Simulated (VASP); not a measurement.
Si2Ni, 6 atoms in the cell. The cell holds a slab with vacuum, 6 atoms: a = 3.952 Å, b = 3.952 Å, c = 29.501 Å, α = 90.00°, β = 90.00°, γ = 120.00°. 

```yaml
Program: VASP 6.6.1
Task: single point
Functional: PBE
Potentials_or_basis: VASP PAW PBE potentials, release 64 (Si, Ni)
Cutoff: 520 eV
k_mesh: 12 × 12 × 1
Occupations: methfessel-paxton, width 0.1 eV
Spin: no spin polarisation
Dipole_correction: yes
Further_INCAR_settings: ALGO = Normal; EDIFF = 1e-06; NBANDS = 27; NELMDL = -8
```

Potentials or basis: VASP PAW PBE potentials, release 64 (Si, Ni).

Launch:

```console
$ cat potpaw_PBE.64/Si/POTCAR potpaw_PBE.64/Ni/POTCAR > POTCAR
$ mpirun -np 1 vasp_std > vasp.out
```

Hardware: 1 thread of Intel(R) Xeon(R) Platinum 8488C (Sapphire Rapids), on a shared host.

Q: Estimate the wall time of this run.

A: It took 6.2 min on 1 thread of Intel(R) Xeon(R) Platinum 8488C (Sapphire Rapids), on a shared host, peak memory 0.54 GiB. Counts: scf iterations 31, k points 19.
